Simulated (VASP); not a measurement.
Set up this calculation in VASP 6.6.1, as the native input.

* Task: single point
* Functional: LDA
* Potentials or basis: VASP PAW LDA potentials, release 64 (Rh_pv)
* Cutoff: 500 eV
* k mesh: 20 × 20 × 20
* Occupations: fermi-dirac, width 0.15 eV
* Spin: no spin polarisation
* Dipole correction: no
* Further INCAR settings: ALGO = Normal; EDIFF = 1e-06; NBANDS = 14

The structure of Rh lies in POSCAR:

```
Rh
1.0
    0.0000000000      1.8787345530      1.8787345530
    1.8787345530      0.0000000000      1.8787345530
    1.8787345530      1.8787345530      0.0000000000
Rh
1
Direct
    0.0000000000      0.0000000000      0.0000000000
```

One way to write it, as run:

INCAR

```
SYSTEM = Rh
  PREC = Accurate
  ENCUT = 500
  EDIFF = 1E-6
  ISMEAR = -1
  SIGMA = 0.15
  LREAL = .FALSE.
  LASPH = .TRUE.
  NELM = 120
  ALGO = Normal
  ISIF = 2
  LWAVE = .FALSE.
  LCHARG = .TRUE.
  LELF = .TRUE.
  LVHAR = .TRUE.
  NBANDS = 14
  GGA_COMPAT = .FALSE.
```

KPOINTS

```
regular mesh
0
G
  20 20 20
  0 0 0
```

Potentials or basis: VASP PAW LDA potentials, release 64 (Rh_pv).

The run is started by

```console
$ cat potpaw_LDA.64/Rh_pv/POTCAR > POTCAR
$ mpirun -np 1 vasp_std > vasp.out
```

It gave:

- Pressure: 1.0 GPa
- Band gap on the k mesh: zero (an odd number of electrons rules out a gap without spin polarisation)

Wall time 42 s on 1 thread of Intel(R) Xeon(R) Processor (Emerald Rapids), on a shared host, peak memory 0.15 GiB.
